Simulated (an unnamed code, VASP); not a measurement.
BaO: VASP beside the unnamed code

INCAR

```
PREC = Accurate
ENCUT = 600
EDIFF = 1E-6
ISMEAR = -1
SIGMA = 0.05
LREAL = False
LASPH = True
NELM = 120
ALGO = Normal
ISIF = 2
LWAVE = False
LCHARG = False
GGA = CA
NBANDS = 15
GGA_COMPAT = False
```

Contents of KPOINTS:

```
regular mesh
0
Gamma
  8 8 8
```

The input POSCAR:

```
BaO
1.0
    0.0000000000      2.7315430680      2.7315430680
    2.7315430680      0.0000000000      2.7315430680
    2.7315430680      2.7315430680      0.0000000000
Ba O
1 1
Direct
    0.0000000000      0.0000000000      0.0000000000
    0.5000000000      0.5000000000      0.5000000000
```

The input input.yaml:

```yaml
crystal:
  lattice:
    - [0.0, 2.731543068, 2.731543068]
    - [2.731543068, 0.0, 2.731543068]
    - [2.731543068, 2.731543068, 0.0]
  atoms:
    - { symbol: Ba, position: [0.0, 0.0, 0.0] }
    - { symbol: O, position: [0.5, 0.5, 0.5] }
kpoints:
  mp_grid: { grid: [8, 8, 8] }
scf:
  occupations: { method: fermi_dirac, width: 0.05 }
hamiltonian:
  xc: lda
  pseudopotentials: { kind: all_electron, lapw: { basis_error: 0.001 } }
output:
  forces: true
  stress: true
  eigenvalues: true
```

Change from the starting cell: volume scaled by 0.98.

Alike in both runs: task single point; functional LDA; k mesh 8 × 8 × 8; occupations fermi-dirac, width 0.05 eV; no spin polarisation.

|  | VASP | unnamed code |
| --- | --- | --- |
| version | VASP 6.6.1 | unnamed code |
| potentials or method | VASP PAW LDA potentials, release 64 (Ba_sv, O), cutoff 600 eV | all-electron LAPW, scalar-relativistic |

|  | VASP | unnamed code | unnamed code less VASP |
| --- | --- | --- | --- |
| gap on the k mesh at the Fermi level (eV) | 1.67 | 1.75 | +0.084 |
| least direct gap on the mesh (eV) | 1.67 | 1.75 | +0.084 |
| pressure (GPa) | 0.7 | -1.3 | -2.04 |

LDA's correlation is that of Perdew and Zunger in VASP and of Perdew and Wang (1992) in the unnamed code. The unnamed code ran all-electron here, and VASP with PAW potentials.

Spin-orbit coupling is off throughout.

How long it took:

- unnamed code: 5 s of wall time on 1 thread of an Intel Xeon Platinum 8375C (Ice Lake), started by `dft run input.yaml --threads 1 --pin off --max-ram 3072MiB --backend cpu --events-out ev --progress --plain --runs-dir out`.

Each time is that of a single run on a shared host, so it is rough. A run may also have computed things that aren't shown. The unnamed code was a development build. These times show the scale of the cost.
